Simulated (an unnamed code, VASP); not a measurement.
**LiH: VASP beside the unnamed code**

```
Li H
1.0
     2.68535    0.00000    0.00000
     0.00000    2.68535    0.00000
     0.00000    0.00000    3.86828
Li H
1 1
Direct
  0.00000 0.00000 0.00000
  0.50000 0.50000 0.00000
```

Alike in both runs: task relaxation of cell and atoms; functional PBE; k mesh 14 × 14 × 10; occupations gaussian, width 0.01 eV; no spin polarisation.

|  | VASP | unnamed code |
| --- | --- | --- |
| version | VASP 6.6.1 | unnamed code |
| potentials or method | VASP PAW PBE potentials, release 64 (Li_sv, H_h) | scalar-relativistic, plane waves, PAW |
| plane-wave cutoff (eV) | 1230 | 420 |
| valence electrons in the cell | 4 | 4 |

VASP gave:

```
gap on the k mesh at the Fermi level, each at its own relaxed structure (eV)  : 0.34
relaxed volume (Å³/atom)                                                      : 15.94
relaxed length of the cell vector where the two differ most in proportion (Å) : 4.406
```

Problem. What did the unnamed code give for the same quantities?

Solution. gap on the k mesh at the Fermi level, each at its own relaxed structure (eV): 0.32; relaxed volume (Å³/atom): 15.78; relaxed length of the cell vector where the two differ most in proportion (Å): 4.360.

Time and hardware:

|  | VASP | unnamed code |
| --- | --- | --- |
| wall time | not given | 15 s |
| run on | 1 core | 1 thread |
| processor | AMD EPYC 9R45 (Zen 5) | Intel Xeon 6975P-C (Granite Rapids) |
| launch command | `mpirun -np 1 vasp_std > vasp.out` | `dft run input.yaml --threads 1 --pin off --max-ram 2048MiB --backend cpu --events-out ev --progress --plain --runs-dir out` |

Each run was timed once on a shared host, so it is rough. The unnamed code's time covers its whole relaxation, of 10 steps. The unnamed code was a development build. These times show the scale of the cost.
